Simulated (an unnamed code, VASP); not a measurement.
## One calculation of TiSi2, two programs

The input INCAR:

```
  PREC = Accurate
  ENCUT = 520
  EDIFF = 1E-6
  ISMEAR = 0
  SIGMA = 0.15
  LREAL = False
  LASPH = True
  NELM = 60
  ALGO = Normal
  ISIF = 2
  LWAVE = False
  LCHARG = False
  NBANDS = 17
```

The input KPOINTS:

```
regular mesh
0
Gamma
  18 18 18
```

File POSCAR:

```
TiSi2
1.0
   -1.4142358918      1.6390264877      4.0241028366
    1.4142358918     -1.6390264877      4.0241028366
    1.4142358918      1.6390264877     -4.0241028366
Ti Si
1 2
Direct
    0.0000000000      0.0000000000      0.0000000000
    0.3430135366      0.3430135366      0.0000000000
    0.6569864634      0.6569864634      0.0000000000
```

Input for the unnamed code:

```yaml
crystal:
  lattice:
    - [-1.4142358918, 1.6390264877, 4.0241028366]
    - [1.4142358918, -1.6390264877, 4.0241028366]
    - [1.4142358918, 1.6390264877, -4.0241028366]
  atoms:
    - { symbol: Ti, position: [0.0, 0.0, 0.0] }
    - { symbol: Si, position: [0.3430135366, 0.3430135366, 0.0] }
    - { symbol: Si, position: [0.6569864634, 0.6569864634, 0.0] }
basis:
  ecutwfc: 520.0
kpoints:
  mp_grid: { grid: [18, 18, 18] }
hamiltonian:
  xc: lda
  pseudopotentials: { kind: paw, paw: { folder: soft_1 } }
scf:
  occupations: { method: gaussian, width: 0.15 }
output:
  forces: true
  stress: true
  eigenvalues: true
```

Alike in both runs: task single point; functional LDA; k mesh 18 × 18 × 18; occupations gaussian, width 0.15 eV; no spin polarisation.

|  | VASP | unnamed code |
| --- | --- | --- |
| version | VASP 6.6.1 | unnamed code |
| potentials or method | VASP PAW LDA potentials, release 64 (Ti_sv, Si) | scalar-relativistic, plane waves, PAW |
| plane-wave cutoff (eV) | 520 | 520 |
| valence electrons in the cell | 20 | 20 |

|  | VASP | unnamed code | unnamed code less VASP |
| --- | --- | --- | --- |
| gap on the k mesh at the Fermi level (eV) | none | none | - |
| pressure (GPa) | 18.1 | 17.9 | -0.20 |
| traceless stress, the component that is largest in VASP (GPa) | 3.16 | 3.12 | -0.041 |
| rms of the force components (eV/Å) | 0.684 | 0.681 | -0.0029 |

The unnamed code warns that its potentials were made for another functional, while VASP's fit it. LDA's correlation is that of Perdew and Zunger in VASP and of Perdew and Wang (1992) in the unnamed code. Atom by atom the forces differ by 0.003 eV/Å (rms over components). A gap of «none» marks a metal or a gap that the smearing closes.

Run times:

|  | unnamed code | VASP |
| --- | --- | --- |
| wall time | 29 s | not given |
| run on | 2 threads | 1 core |
| processor | Arm Neoverse N1 | AMD EPYC 9R45 (Zen 5) |
| launch command | `dft run input.yaml --threads 2 --pin off --max-ram 4096MiB --backend cpu --events-out ev --progress --plain --runs-dir out` | `mpirun -np 1 vasp_std > vasp.out` |

Each run was timed once on a host shared with other jobs, which can slow it. A run may also have computed things that aren't shown. The unnamed code was a development build. These times show the scale of the cost.
